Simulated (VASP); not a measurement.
HW4C4, 18 atoms in the cell. The cell holds a slab with vacuum, 18 atoms: a = 5.787 Å, b = 5.787 Å, c = 17.247 Å, α = 90.00°, β = 90.00°, γ = 120.00°. 

```yaml
Program: VASP 6.6.1
Task: single point
Functional: PBE
Potentials_or_basis: VASP PAW PBE potentials, release 64 (W_sv, C, H)
Cutoff: 520 eV
k_mesh: 4 × 4 × 1
Occupations: fermi-dirac, width 0.05 eV
Spin: no spin polarisation
Dipole_correction: no
Further_INCAR_settings: LREAL = Auto; ALGO = Normal; EDIFF = 1e-07; NBANDS = 88
```

Potentials or basis: VASP PAW PBE potentials, release 64 (W_sv, C, H).

Run with:

```console
$ cat potpaw_PBE.64/W_sv/POTCAR potpaw_PBE.64/C/POTCAR potpaw_PBE.64/H/POTCAR > POTCAR
$ mpirun -np 1 vasp_std > vasp.out
```

Hardware: 1 thread of AMD EPYC 7R13 Processor (Zen 3), on a shared host.

**Question.** Estimate the wall time of this run.

**Answer.** Run time: 21 min on 1 thread of AMD EPYC 7R13 Processor (Zen 3), with other jobs on the host, peak memory 0.74 GiB. Counts: scf iterations 32, k points 10.
